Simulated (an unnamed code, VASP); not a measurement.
# Two plane-wave programs on In

File INCAR:

```
SYSTEM = In
ALGO = Normal
EDIFF = 1E-7
ENCUT = 520
ISIF = 2
ISMEAR = -1
LASPH = .TRUE.
LCHARG = .FALSE.
LREAL = .FALSE.
LWAVE = .FALSE.
NBANDS = 12
NELM = 60
PREC = Accurate
SIGMA = 0.1
```

Contents of KPOINTS:

```
k-points
0
G
  13 13 13
  0 0 0
```

The input POSCAR:

```
In
1.0
    0.0000000000      2.2110465309      2.2110465309
    2.2110465309      0.0000000000      2.2110465309
    2.2110465309      2.2110465309      0.0000000000
In
1
Direct
    0.0000000000      0.0000000000      0.0000000000
```

Input for the unnamed code:

```yaml
crystal:
  lattice:
    - [0.0, 2.2110465309, 2.2110465309]
    - [2.2110465309, 0.0, 2.2110465309]
    - [2.2110465309, 2.2110465309, 0.0]
  atoms:
    - { symbol: In, position: [0.0, 0.0, 0.0] }
hamiltonian:
  xc: lda
  pseudopotentials:
    kind: paw
    paw:
      In: "pseudopotentials/In.paw"
basis:
  ecutwfc: 420
  fft_grid_basis: typed
kpoints:
  mp_grid: { grid: [13, 13, 13], shift: [0, 0, 0] }
magnetization:
  spin_polarized: false
scf:
  occupations: { method: fermi_dirac, width: 0.1 }
  lower_state_search: "off"
output:
  stress: true
```

Alike in both runs: task single point; functional LDA; k mesh 13 × 13 × 13; occupations fermi-dirac, width 0.1 eV; no spin polarisation.

|  | VASP | unnamed code |
| --- | --- | --- |
| version | VASP 6.6.1 | unnamed code |
| potentials or method | VASP PAW LDA potentials, release 64 (In_d), cutoff 520 eV | plane waves (420 eV) with PAW, scalar-relativistic |
| valence electrons in the cell | 13 | 13 |

VASP gave:

* pressure (GPa): 9.2

Estimate the unnamed code's values.

pressure (GPa): 9.1.

LDA's correlation is that of Perdew and Zunger in VASP and of Perdew and Wang (1992) in the unnamed code.
